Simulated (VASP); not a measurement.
Crystal: WS2.

```xyz
6
Lattice="3.1370 0.0000 0.0000 -1.5685 2.7167 0.0000 0.0000 0.0000 12.3311" Properties=species:S:1:pos:R:3 pbc="T T T"
W     1.5685    0.9056    9.2483
W     0.0000    1.8112    3.0828
S     1.5685    0.9056    4.6241
S     0.0000    1.8112   10.7897
S     1.5685    0.9056    1.5414
S     0.0000    1.8112    7.7069
```

Base run:

```yaml
Program: VASP 6.6.1
Functional: RPBE
Potentials_or_basis: VASP PAW PBE potentials, release 64 (W_sv, S)
Cutoff: 520 eV
k_mesh: 10 × 10 × 3
Occupations: fermi-dirac, width 0.05 eV
Spin: no spin polarisation
```

Its results: band gap on the k mesh 1.15 eV (least direct gap 2.20 eV); pressure 12.3 GPa; largest force 0.965 eV/Å.

**Question.** The run is repeated on the same cell with these changes: functional from RPBE to PBE. What comes out?

**Answer.** Band gap on the k mesh 1.10 eV (least direct gap 2.20 eV); pressure 9.5 GPa; largest force 0.893 eV/Å.

PBE binds more tightly than RPBE, so the same cell stands under less pressure.

Caveats: the cell stands under pressure; spin-orbit coupling is left out, which moves the levels of the heavy elements; this functional lacks dispersion, which binds layers or chains, so the pressure and a relaxed spacing across them are unreliable; the PAW data sets were made with another functional, which shifts forces and pressure a little (at least some runs).

A k mesh can miss the band edges.

Wall-clock times with 6 atoms in the input: RPBE single point, 71 s; PBE single point, 72 s. They ran on one MPI rank of Intel Xeon Platinum 8259CL (Skylake/Cascade Lake). Launch command: `mpirun -np 1 vasp_std > vasp.out`. Each time covers all that its run computed. The hosts were shared with other jobs, which can slow a run.
